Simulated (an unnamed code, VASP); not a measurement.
KBr in VASP and in the unnamed code

File POSCAR:

```
KBr
1.0
    0.0000000000      3.7827197545      3.4887121451
    3.7827197545      0.0000000000      3.4887121451
    3.7827197545      3.7827197545      0.0000000000
K Br
1 1
Direct
    0.0000000000      0.0000000000      0.0000000000
    0.2500000000      0.2500000000      0.2500000000
```

The input INCAR.step1:

```
PREC = Accurate
ENCUT = 520
EDIFF = 1E-5
ISMEAR = 0
SIGMA = 0.01
LREAL = False
LASPH = True
NELM = 60
ALGO = Normal
ISIF = 2
LWAVE = True
NBANDS = 15
GGA = PE
```

INCAR.step2

```
PREC = Accurate
ENCUT = 520
EDIFF = 1E-6
ISMEAR = 0
SIGMA = 0.01
LREAL = False
LASPH = True
NELM = 60
ALGO = Normal
ISIF = 2
LWAVE = False
LCHARG = True
GGA = PE
LHFCALC = True
HFSCREEN = 0.2079
PRECFOCK = Normal
LELF = True
LVHAR = True
NBANDS = 15
ISTART = 1
```

The input KPOINTS:

```
Automatic mesh
0
Gamma
  4 4 4
```

Input for the unnamed code:

```yaml
crystal:
  lattice:
    - [0.0, 3.7827197545, 3.4887121451]
    - [3.7827197545, 0.0, 3.4887121451]
    - [3.7827197545, 3.7827197545, 0.0]
  atoms:
    - { symbol: K, position: [0.0, 0.0, 0.0] }
    - { symbol: Br, position: [0.25, 0.25, 0.25] }
kpoints:
  mp_grid: { grid: [4, 4, 4] }
  band_path:
    path:
      - [0.0, 0.0, 0.0]
      - [-0.5, -0.5, 0.0]
      - [-0.375, -0.375, 0.25]
      - [-0.375, 0.0, 0.375]
      - [0.0, 0.0, 0.5]
      - [-0.5, -0.25, 0.25]
    npoints: 1
hamiltonian:
  xc: hse06
scf:
  occupations: { method: fixed }
  n_extra_bands: 4
output:
  forces: true
  stress: true
  eigenvalues: true
```

Change from the starting cell: epitaxial xy strain +2.6%.

Alike in both runs: task single point; functional HSE06; k mesh 4 × 4 × 4; no spin polarisation.

|  | VASP | unnamed code |
| --- | --- | --- |
| version | VASP 6.6.1 | unnamed code |
| potentials or method | VASP PAW PBE potentials, release 64 (K_sv, Br) | plane waves, PAW |
| plane-wave cutoff (eV) | 520 | 420 |
| occupations | gaussian, width 0.01 eV | fixed |
| valence electrons in the cell | 16 | 16 |

|  | VASP | unnamed code | unnamed code less VASP |
| --- | --- | --- | --- |
| gap on the k mesh at the Fermi level (eV) | 5.36 | 5.36 | +0.001 |
| pressure (GPa) | 0.2 | 0.2 | -0.02 |

The unnamed code's warnings: stress exchange threshold loose, stress scf threshold loose.

How long it took:

|  | VASP | unnamed code |
| --- | --- | --- |
| wall time | not given | 34 s |
| run on | 1 core | 4 threads |
| processor | Intel Xeon Platinum 8259CL (Skylake/Cascade Lake) | Arm Neoverse N1 |
| launch command | `mpirun -np 1 vasp_std > vasp.out` | `dft run input.yaml --threads 4 --pin off --max-ram 3686MiB --backend cpu --events-out ev --progress --plain --runs-dir out` |

Each time is that of a single run on a host shared with other jobs, which can slow it. A time includes anything else that the run computed. The unnamed code was a development build.
